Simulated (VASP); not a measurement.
# Mg3BiSb (P3m1) in VASP: further runs

Runs on Mg3BiSb. Level: r2SCAN. Tasks: single point.

Everything below comes from runs of VASP 6.6.1. Logs are shortened: lines on timing, memory, paths and dates and some standing lists are left out, and cuts for length are marked.

## (1) The cell of the first run

The structure is trigonal, space group P3m1 (No. 156). Conventional cell: a = 4.616 Å, b = 4.616 Å, c = 7.322 Å, α = 90.00°, β = 90.00°, γ = 120.00°. Within 4.1 Å of Mg (site symmetry 3m) lie 3 Sb at 3.13 Å and 3 Bi at 3.15 Å and 6 Mg at 3.75 to 3.84 Å. Mg (site symmetry 3m) has 3 Sb at 2.85 Å and 1 Bi at 3.01 Å and 6 Mg at 3.29 to 3.75 Å within 3.8 Å. Mg (site symmetry 3m) has 3 Bi at 2.88 Å and 1 Sb at 2.92 Å and 6 Mg at 3.29 to 3.84 Å within 3.9 Å. Sb (site symmetry 3m) has 7 Mg at 2.85 to 3.13 Å within 3.7 Å. Within 3.8 Å of Bi (site symmetry 3m) lie 7 Mg at 2.88 to 3.15 Å.

## (2) Single point, r2SCAN

Input file POSCAR:

```
Mg3BiSb
1.0
    4.6161112659      0.0000000000      0.0000000000
   -2.3080556330      3.9976696229      0.0000000000
    0.0000000000      0.0000000000      7.3220464697
Mg Sb Bi
3 1 1
Direct
    0.0000000000      0.0000000000      0.0049908370
    0.3333333333      0.6666666667      0.3643664175
    0.6666666667      0.3333333333      0.6270938858
    0.6666666667      0.3333333333      0.2280596406
    0.3333333333      0.6666666667      0.7754892191
```

Input file INCAR.step1:

```
ALGO     = Normal         # electronic algorithm
EDIFF    = 1E-4           # SCF threshold, eV
ENCUT    = 520            # plane-wave cutoff, eV
GGA      = PE             # functional
ISMEAR   = -1             # smearing method
LASPH    = True           # aspherical terms in the spheres
LCHARG   = False          # write CHGCAR
LREAL    = False          # projectors in reciprocal space
LWAVE    = True           # write WAVECAR
NBANDS   = 21             # bands
NELM     = 80             # most SCF steps
PREC     = Accurate       # precision mode
SIGMA    = 0.02           # smearing width, eV
```

Input file INCAR.step2:

```
ALGO     = Normal         # electronic algorithm
EDIFF    = 1E-7           # SCF threshold, eV
ENCUT    = 520            # plane-wave cutoff, eV
ISIF     = 2              # what is computed and relaxed
ISMEAR   = -1             # smearing method
ISTART   = 1            
LASPH    = True           # aspherical terms in the spheres
LCHARG   = False          # write CHGCAR
LMIXTAU  = True         
LREAL    = False          # projectors in reciprocal space
LWAVE    = False          # write WAVECAR
METAGGA  = R2SCAN         # meta-GGA
NBANDS   = 21             # bands
NELM     = 80             # most SCF steps
PREC     = Accurate       # precision mode
SIGMA    = 0.02           # smearing width, eV
```

Input file KPOINTS:

```
k-points
0
Gamma
  6 6 4
```

Potentials or basis: VASP PAW PBE potentials, release 64 (Mg, Sb, Bi_d).

The run is started by

```console
cat potpaw_PBE.64/Mg/POTCAR potpaw_PBE.64/Sb/POTCAR potpaw_PBE.64/Bi_d/POTCAR > POTCAR
cp INCAR.step1 INCAR
mpirun -np 1 vasp_std > vasp.out
cp INCAR.step2 INCAR
mpirun -np 1 vasp_std > vasp.out
```

OUTCAR:

```text
EDIFF = 1E-7
   ENCUT = 520
   ISIF = 2
   ISMEAR = -1
   ISTART = 1
   LASPH = True
   LREAL = False
   METAGGA = R2SCAN
   NELM = 80
   PREC = Accurate

 ion  position               nearest neighbor table
   1  0.000  0.000  0.005-   4 3.13   4 3.13   4 3.13   5 3.15   5 3.15   5 3.15
   2  0.333  0.667  0.364-   4 2.85   4 2.85   4 2.85   5 3.01   3 3.29   3 3.29   3 3.29
   3  0.667  0.333  0.627-   5 2.88   5 2.88   5 2.88   4 2.92   2 3.29   2 3.29   2 3.29
   4  0.667  0.333  0.228-   2 2.85   2 2.85   2 2.85   3 2.92   1 3.13   1 3.13   1 3.13
   5  0.333  0.667  0.775-   3 2.88   3 2.88   3 2.88   2 3.01   1 3.15   1 3.15   1 3.15

  LATTYP: Found a hexagonal cell.
 ALAT       =     4.6161112659
 C/A-ratio  =     1.5861936699

  Lattice vectors:

 A1 = (   4.6161112659,   0.0000000000,   0.0000000000)
 A2 = (  -2.3080556330,   3.9976696229,   0.0000000000)
 A3 = (   0.0000000000,   0.0000000000,   7.3220464697)

Analysis of symmetry for initial positions (statically):
=====================================================================
 Subroutine PRICEL returns:
 Original cell was already a primitive cell.

 Routine SETGRP: Setting up the symmetry group for a
 hexagonal supercell.

 Subroutine GETGRP returns: Found  6 space group operations
 (whereof  6 operations were pure point group operations)
 out of a pool of 24 trial point group operations.

The static configuration has the point symmetry C_3v.

Analysis of symmetry for dynamics (positions and initial velocities):
=====================================================================
 Subroutine PRICEL returns:
 Original cell was already a primitive cell.

 Routine SETGRP: Setting up the symmetry group for a
 hexagonal supercell.

 Subroutine GETGRP returns: Found  6 space group operations
 (whereof  6 operations were pure point group operations)
 out of a pool of 24 trial point group operations.

The dynamic configuration has the point symmetry C_3v.

 Subroutine INISYM returns: Found  6 space group operations
 (whereof  6 operations are pure point group operations),
 and found     1 'primitive' translations

----------------------------------------------------------------------------------------

                                     Primitive cell

  volume of cell :     135.1188

  direct lattice vectors                    reciprocal lattice vectors
     4.616111266  0.000000000  0.000000000     0.216632560  0.125072867  0.000000000
    -2.308055633  3.997669623  0.000000000     0.000000000  0.250145733  0.000000000
     0.000000000  0.000000000  7.322046470     0.000000000  0.000000000  0.136573840

  length of vectors
     4.616111266  4.616111266  7.322046470     0.250145733  0.250145733  0.136573840

  position of ions in fractional coordinates (direct lattice)
     0.000000000  0.000000000  0.004990837
     0.333333333  0.666666667  0.364366418
     0.666666667  0.333333333  0.627093886
     0.666666667  0.333333333  0.228059641
     0.333333333  0.666666667  0.775489219

  ion indices of the primitive-cell ions
   primitive index   ion index
                 1           1
                 2           2
                 3           3
                 4           4
                 5           5

----------------------------------------------------------------------------------------

 KPOINTS: k-points

Automatic generation of k-mesh.
 Grid dimensions read from file:
 generate k-points for:    6    6    4

 Generating k-lattice:

  Cartesian coordinates                     Fractional coordinates (reciprocal lattice)
     0.036105427  0.020845478  0.000000000     0.166666667  0.000000000  0.000000000
     0.000000000  0.041690956  0.000000000     0.000000000  0.166666667  0.000000000
     0.000000000  0.000000000  0.034143460     0.000000000  0.000000000  0.250000000

  Length of vectors
     0.041690956  0.041690956  0.034143460

  Shift w.r.t. Gamma in fractional coordinates (k-lattice)
     0.000000000  0.000000000  0.000000000

 Subroutine IBZKPT returns following result:
 ===========================================

 Found     24 irreducible k-points:

 Following reciprocal coordinates:
            Coordinates               Weight
  0.000000  0.000000  0.000000      1.000000
  0.166667 -0.000000  0.000000      6.000000
  0.333333 -0.000000  0.000000      6.000000
  0.500000  0.000000  0.000000      3.000000
  0.166667  0.166667  0.000000      6.000000
  0.333333  0.166667  0.000000     12.000000
[... 16 lines left out ...]
  0.333333  0.166667  0.500000     12.000000
  0.333333  0.333333  0.500000      2.000000
   k-points           NKPTS =     24   k-points in BZ     NKDIM =     24   number of bands    NBANDS=     21
   number of dos      NEDOS =    301   number of ions     NIONS =      5
   total plane-waves  NPLWV =  69984
   dimension x,y,z NGX =    36 NGY =   36 NGZ =   54
   dimension x,y,z NGXF=    72 NGYF=   72 NGZF=  108
   ions per type =               3   1   1
[... 51 lines left out ...]

 Free energy of the ion-electron system (eV)
  ---------------------------------------------------
  ext. energy  EPLUGINS =         0.00000000
  ---------------------------------------------------
  free energy    TOTEN  =       -98.62410945 eV

  energy without entropy =      -98.62410943  energy(sigma->0) =      -98.62410944

 E-fermi :   4.6772     XC(G=0):  -9.3052

 val. band max:        4.4188407613   @ k =   0.0000   0.0000   0.0000
 cond. band min:       4.9541756354   @ k =   0.3333   0.3333   0.0000
 fundamental gap:      0.5353348741
 Fermi energy:         4.6771966615

 k-point     1 :       0.0000    0.0000    0.0000
  band No.  band energies     occupation
      1     -18.1744      2.00000
      2     -18.1744      2.00000
      3     -18.1586      2.00000
      4     -18.1273      2.00000
      5     -18.1273      2.00000
      6      -7.1840      2.00000
[... 13 lines left out ...]
     20       8.8891      0.00000
     21       9.9062      0.00000

 k-point     2 :       0.1667   -0.0000    0.0000
  band No.  band energies     occupation
      1     -18.1751      2.00000
      2     -18.1732      2.00000
      3     -18.1571      2.00000
      4     -18.1277      2.00000
      5     -18.1260      2.00000
      6      -7.0314      2.00000
[... 13 lines left out ...]
     20       8.8667      0.00000
     21       9.3893      0.00000

 k-point     3 :       0.3333   -0.0000    0.0000
  band No.  band energies     occupation
      1     -18.1768      2.00000
      2     -18.1709      2.00000
      3     -18.1541      2.00000
      4     -18.1283      2.00000
      5     -18.1231      2.00000
      6      -6.6730      2.00000
[... 13 lines left out ...]
     20      10.3506      0.00000
     21      10.4024      0.00000

 k-point     4 :       0.5000    0.0000    0.0000
  band No.  band energies     occupation
      1     -18.1776      2.00000
      2     -18.1700      2.00000
      3     -18.1527      2.00000
      4     -18.1285      2.00000
      5     -18.1215      2.00000
      6      -6.4539      2.00000
[... 13 lines left out ...]
     20      10.7162      0.00000
     21      11.3097      0.00000

 k-point     5 :       0.1667    0.1667    0.0000
  band No.  band energies     occupation
      1     -18.1757      2.00000
      2     -18.1721      2.00000
      3     -18.1548      2.00000
      4     -18.1279      2.00000
      5     -18.1242      2.00000
      6      -6.7724      2.00000
[... 13 lines left out ...]
     20       9.7124      0.00000
     21      10.4876      0.00000
[... 382 lines left out ...]
     20      10.6292      0.00000
     21      10.7714      0.00000

 k-point    22 :       0.1667    0.1667    0.5000
  band No.  band energies     occupation
      1     -18.1757      2.00000
      2     -18.1721      2.00000
      3     -18.1548      2.00000
      4     -18.1279      2.00000
      5     -18.1242      2.00000
      6      -6.6914      2.00000
[... 13 lines left out ...]
     20       9.1567      0.00000
     21      10.0978      0.00000

 k-point    23 :       0.3333    0.1667    0.5000
  band No.  band energies     occupation
      1     -18.1761      2.00000
      2     -18.1712      2.00000
      3     -18.1526      2.00000
      4     -18.1276      2.00000
      5     -18.1227      2.00000
      6      -6.4319      2.00000
[... 13 lines left out ...]
     20      10.3331      0.00000
     21      10.7289      0.00000

 k-point    24 :       0.3333    0.3333    0.5000
  band No.  band energies     occupation
      1     -18.1737      2.00000
      2     -18.1732      2.00000
      3     -18.1518      2.00000
      4     -18.1251      2.00000
      5     -18.1249      2.00000
      6      -6.3403      2.00000
[... 13 lines left out ...]
     20      10.1684      0.00000
     21      10.5202      0.00000

------------------------ aborting loop because EDIFF is reached ----------------------------------------

  FORCE on cell =-STRESS in cart. coord.  units (eV):
  Direction    XX          YY          ZZ          XY          YZ          ZX
  --------------------------------------------------------------------------------------
  -------------------------------------------------------------------------------------
  Total       -0.1201111     -0.1201111     -0.0886278      0.0000000      0.0000000     -0.0000000
  in kB       -1.4242238     -1.4242238     -1.0509082      0.0000000      0.0000000     -0.0000000
  external PRESSURE =      -1.2997853 kB  Pullay stress =       0.0000000 kB

 VOLUME and BASIS-vectors are now :
 -----------------------------------------------------------------------------
  energy-cutoff  :      520.00
  volume of cell :      135.12
      direct lattice vectors                 reciprocal lattice vectors
     4.616111266  0.000000000  0.000000000     0.216632560  0.125072867  0.000000000
    -2.308055633  3.997669623  0.000000000     0.000000000  0.250145733  0.000000000
     0.000000000  0.000000000  7.322046470     0.000000000  0.000000000  0.136573840

 POSITION                                       TOTAL-FORCE (eV/Angst)
 -----------------------------------------------------------------------------------
      0.00000      0.00000      0.03654         0.000000     -0.000000     -0.012399
     -0.00000      2.66511      2.66791         0.000000      0.000000      0.015814
      2.30806      1.33256      4.59161        -0.000000      0.000000      0.012512
      2.30806      1.33256      1.66986         0.000000      0.000000     -0.010659
     -0.00000      2.66511      5.67817         0.000000      0.000000     -0.005268
 -----------------------------------------------------------------------------------
    total drift:                               -0.000000      0.000000     -0.001954

  FREE ENERGIE OF THE ION-ELECTRON SYSTEM (eV)
  ---------------------------------------------------
  free  energy   TOTEN  =       -98.6241094501 eV

  energy  without entropy=      -98.6241094301  energy(sigma->0) =      -98.62410944
```

Run time: 7.3 min. Hardware: 1 thread of Oxide Virtual Turin-like, shared host; peak memory 0.29 GiB.

What came out:

```yaml
Free_energy: -98.6241 eV
Pressure: -0.1 GPa
Largest_force: 0.016 eV/Å
Band_gap_on_the_k_mesh: 0.54 eV (least direct gap 1.01 eV)
```

Forces in eV/Å, atoms in the order of the input:
```
Mg   0.000  0.000 -0.012
Mg   0.000  0.000  0.016
Mg   0.000  0.000  0.013
Sb   0.000  0.000 -0.011
Bi   0.000  0.000 -0.005
```

Caveat: the PAW data sets were made with another functional, which shifts forces and pressure a little; spin-orbit coupling is left out, which moves the levels of the heavy elements.

## (3) Single point, r2SCAN (27.83 Å³/atom)

This run uses another cell than the first one, of 27.83 Å³/atom.

POSCAR, as its differences from that of step 2:

```diff
@@ -2,5 +2,5 @@
 1.0
-    4.6161112659      0.0000000000      0.0000000000
-   -2.3080556330      3.9976696229      0.0000000000
-    0.0000000000      0.0000000000      7.3220464697
+    4.6618183103      0.0000000000      0.0000000000
+   -2.3309091552      4.0372530846      0.0000000000
+    0.0000000000      0.0000000000      7.3945466943
 Mg Sb Bi
```

INCAR.step1, as its differences from that of step 2:

```diff
@@ -10,3 +10,3 @@
 NBANDS   = 21             # bands
-NELM     = 80             # most SCF steps
+NELM     = 100            # most SCF steps
 PREC     = Accurate       # precision mode
```

Input file INCAR.step2:

```
ALGO     = Normal         # electronic algorithm
EDIFF    = 1E-6           # SCF threshold, eV
ENCUT    = 520            # plane-wave cutoff, eV
ISIF     = 2              # what is computed and relaxed
ISMEAR   = -1             # smearing method
ISTART   = 1            
LASPH    = True           # aspherical terms in the spheres
LCHARG   = True           # write CHGCAR
LELF     = True           # ELF
LMIXTAU  = True         
LREAL    = False          # projectors in reciprocal space
LVHAR    = True         
LWAVE    = False          # write WAVECAR
METAGGA  = R2SCAN         # meta-GGA
NBANDS   = 21             # bands
NELM     = 100            # most SCF steps
PREC     = Accurate       # precision mode
SIGMA    = 0.02           # smearing width, eV
```

KPOINTS is that of step 2.

Potentials or basis: VASP PAW PBE potentials, release 64 (Mg, Sb, Bi_d).

The run is started by

```console
cat potpaw_PBE.64/Mg/POTCAR potpaw_PBE.64/Sb/POTCAR potpaw_PBE.64/Bi_d/POTCAR > POTCAR
cp INCAR.step1 INCAR
mpirun -np 1 vasp_std > vasp.out
cp INCAR.step2 INCAR
mpirun -np 1 vasp_std > vasp.out
```

Run time: 6.4 min. Hardware: 1 thread of Oxide Virtual Turin-like, shared host; peak memory 0.29 GiB.

It converged, with:

```
Free energy            : -98.6050 eV
Pressure               : -1.4 GPa
Largest force          : 0.066 eV/Å
Band gap on the k mesh : 0.56 eV (least direct gap 0.88 eV)
```

Forces in eV/Å, atoms in the order of the input:
```
Mg   0.000  0.000 -0.012
Mg   0.000  0.000  0.010
Mg   0.000  0.000  0.010
Sb   0.000  0.000  0.058
Bi   0.000  0.000 -0.066
```

Stress tensor (GPa, compression positive):
```
-1.42  0.00  0.00
 0.00 -1.42  0.00
 0.00  0.00 -1.33
```

Levels at points of the mesh, in eV from the valence-band top:
```
           k point  band 10  band 11  band 12  band 13  band 14  band 15  band 16  band 17
(0.00, 0.00, 0.00)    -1.13    -0.30    -0.30     0.00     0.88     1.49     3.38     3.38
(0.50, 0.00, 0.00)    -3.23    -2.31    -2.13    -0.85     0.71     2.15     2.49     3.12
(0.00, 0.00, 0.50)    -0.94    -0.94    -0.51    -0.51     1.88     2.02     3.00     3.00
(0.50, 0.00, 0.50)    -1.92    -1.75    -1.53    -1.47     0.70     1.53     2.06     2.66
```

Caveat: the PAW data sets were made with another functional, which shifts forces and pressure a little; spin-orbit coupling is left out, which moves the levels of the heavy elements. A k mesh can miss the band edges.

## (4) Single point, r2SCAN (28.65 Å³/atom)

This run uses another cell than the first one, of 28.65 Å³/atom.

POSCAR, as its differences from that of step 3:

```diff
@@ -2,5 +2,5 @@
 1.0
-    4.6618183103      0.0000000000      0.0000000000
-   -2.3309091552      4.0372530846      0.0000000000
-    0.0000000000      0.0000000000      7.3945466943
+    4.7066462364      0.0000000000      0.0000000000
+   -2.3533231182      4.0760752073      0.0000000000
+    0.0000000000      0.0000000000      7.4656524668
 Mg Sb Bi
```

Input file INCAR.step1:

```
SYSTEM = Mg3BiSb
ALGO = Normal
EDIFF = 1E-4
ENCUT = 520
GGA = PE
ISMEAR = -1
LASPH = .True.
LCHARG = .False.
LREAL = .False.
LWAVE = .True.
NBANDS = 21
NELM = 60
PREC = Accurate
SIGMA = 0.02
```

Input file INCAR.step2:

```
SYSTEM = Mg3BiSb
ALGO = Normal
EDIFF = 1E-7
ENCUT = 520
ISIF = 2
ISMEAR = -1
ISTART = 1
LASPH = .True.
LCHARG = .False.
LMIXTAU = .True.
LREAL = .False.
LWAVE = .False.
METAGGA = R2SCAN
NBANDS = 21
NELM = 60
PREC = Accurate
SIGMA = 0.02
```

Input file KPOINTS:

```
k-points
0
Gamma
  6 6 4
  0 0 0
```

The run is started by

```console
cat potpaw_PBE.64/Mg/POTCAR potpaw_PBE.64/Sb/POTCAR potpaw_PBE.64/Bi_d/POTCAR > POTCAR
cp INCAR.step1 INCAR
mpirun -np 1 vasp_std > vasp.out
cp INCAR.step2 INCAR
mpirun -np 1 vasp_std > vasp.out
```

Wall time 9.9 min (1 thread of Oxide Virtual Turin-like, shared host); peak memory 0.3 GiB.

Results (log left out):

- Free energy: -98.5563 eV
- Pressure: -2.5 GPa
- Largest force: 0.119 eV/Å
- Band gap on the k mesh: 0.53 eV (least direct gap 0.75 eV)

Forces on the atoms (eV/Å):
```
Mg   0.000  0.000 -0.011
Mg   0.000  0.000  0.005
Mg   0.000  0.000  0.006
Sb   0.000  0.000  0.118
Bi   0.000  0.000 -0.119
```

Stress tensor (GPa, compression positive):
```
-2.52  0.00  0.00
 0.00 -2.52  0.00
 0.00  0.00 -2.37
```

Levels at points of the mesh, in eV from the valence-band top:
```
           k point  band 11  band 12  band 13  band 14  band 15  band 16
(0.00, 0.00, 0.00)    -0.28    -0.28     0.00     0.75     1.43     3.37
(0.50, 0.00, 0.00)    -2.24    -2.06    -0.81     0.70     2.10     2.49
(0.00, 0.00, 0.50)    -0.91    -0.48    -0.48     1.80     1.96     2.99
(0.50, 0.00, 0.50)    -1.71    -1.47    -1.42     0.66     1.55     2.04
```

Caveat: the PAW data sets were made with another functional, which shifts forces and pressure a little; spin-orbit coupling is left out, which moves the levels of the heavy elements.

## (5) Summary

| cell | gap on the mesh (eV) | pressure (GPa) | largest force (eV/Å) |
| --- | --- | --- | --- |
| a = 4.616, b = 4.616, c = 7.322 Å, angles 90.0, 90.0, 120.0°, 5 atoms | 0.54 | -0.1 | 0.02 |
| a = 4.662, b = 4.662, c = 7.395 Å, angles 90.0, 90.0, 120.0°, 5 atoms | 0.56 | -1.4 | 0.07 |
| a = 4.707, b = 4.707, c = 7.466 Å, angles 90.0, 90.0, 120.0°, 5 atoms | 0.53 | -2.5 | 0.12 |

Alike in all rows: task single point; level r2SCAN; potentials or basis VASP PAW PBE potentials, release 64 (Mg, Sb, Bi_d); no spin polarisation; k mesh 6 × 6 × 4; cutoff (eV) 520; smearing fermi-dirac 0.02 eV.

Caveats: the PAW data sets were made with another functional, which shifts forces and pressure a little; spin-orbit coupling is left out, which moves the levels of the heavy elements.

Absolute energies hang on the potentials; compare differences alone.
